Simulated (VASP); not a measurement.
Input of a VASP 6.6.1 run:

The input POSCAR:

```
Ir
1.0
    0.0000000000      1.8717075000      1.8237150000
    1.8717075000      0.0000000000      1.8237150000
    1.8717075000      1.8717075000      0.0000000000
Ir
1
Direct
    0.0000000000      0.0000000000      0.0000000000
```

INCAR.step1

```
SYSTEM = Ir
ALGO     = Normal         ! electronic algorithm
EDIFF    = 1E-5           ! SCF threshold, eV
ENCUT    = 620            ! plane-wave cutoff, eV
GGA      = PE             ! functional
GGA_COMPAT= .FALSE.      
ISMEAR   = 0              ! smearing method
LASPH    = .TRUE.         ! aspherical terms in the spheres
LCHARG   = .FALSE.        ! write CHGCAR
LREAL    = .FALSE.        ! projectors in reciprocal space
LWAVE    = .TRUE.         ! write WAVECAR
NBANDS   = 14             ! bands
NELM     = 120            ! most SCF steps
PREC     = Accurate       ! precision mode
SIGMA    = 0.15           ! smearing width, eV
```

INCAR.step2

```
SYSTEM = Ir
ALGO     = Normal         ! electronic algorithm
EDIFF    = 1E-6           ! SCF threshold, eV
ENCUT    = 620            ! plane-wave cutoff, eV
GGA_COMPAT= .FALSE.      
ISIF     = 2              ! what is computed and relaxed
ISMEAR   = 0              ! smearing method
ISTART   = 1            
LASPH    = .TRUE.         ! aspherical terms in the spheres
LCHARG   = .TRUE.         ! write CHGCAR
LELF     = .TRUE.         ! ELF
LMIXTAU  = .TRUE.       
LREAL    = .FALSE.        ! projectors in reciprocal space
LVHAR    = .TRUE.       
LWAVE    = .FALSE.        ! write WAVECAR
METAGGA  = R2SCAN         ! meta-GGA
NBANDS   = 14             ! bands
NELM     = 120            ! most SCF steps
PREC     = Accurate       ! precision mode
SIGMA    = 0.15           ! smearing width, eV
```

The input KPOINTS:

```
k-points
0
G
  22 22 22
  0 0 0
```

Potentials or basis: VASP PAW PBE potentials, release 64 (Ir_sv_GW).

Command:

```sh
$ cat potpaw_PBE.64/Ir_sv_GW/POTCAR > POTCAR
$ cp INCAR.step1 INCAR
$ mpirun -np 1 vasp_std > vasp.out
$ cp INCAR.step2 INCAR
$ mpirun -np 1 vasp_std > vasp.out
```

(1) Predict the pressure.

(2) Estimate the band gap on the k mesh.

Results:

(1) 51.2 GPa.

(2) zero (an odd number of electrons rules out a gap without spin polarisation).

Caveat: the cell differs from its parent crystal (strain -0.025 along x and y, -0.050 along z); the stress differs along the axes, from 47 to 60 GPa; the PAW data sets were made with another functional, which shifts forces and pressure a little; spin-orbit coupling is left out, which moves the levels of the heavy elements.

Time and hardware: the r2SCAN single point behind this took 3.8 min on one MPI rank of Intel Xeon Platinum 8559C (Emerald Rapids). The host was shared, so the time is rough.
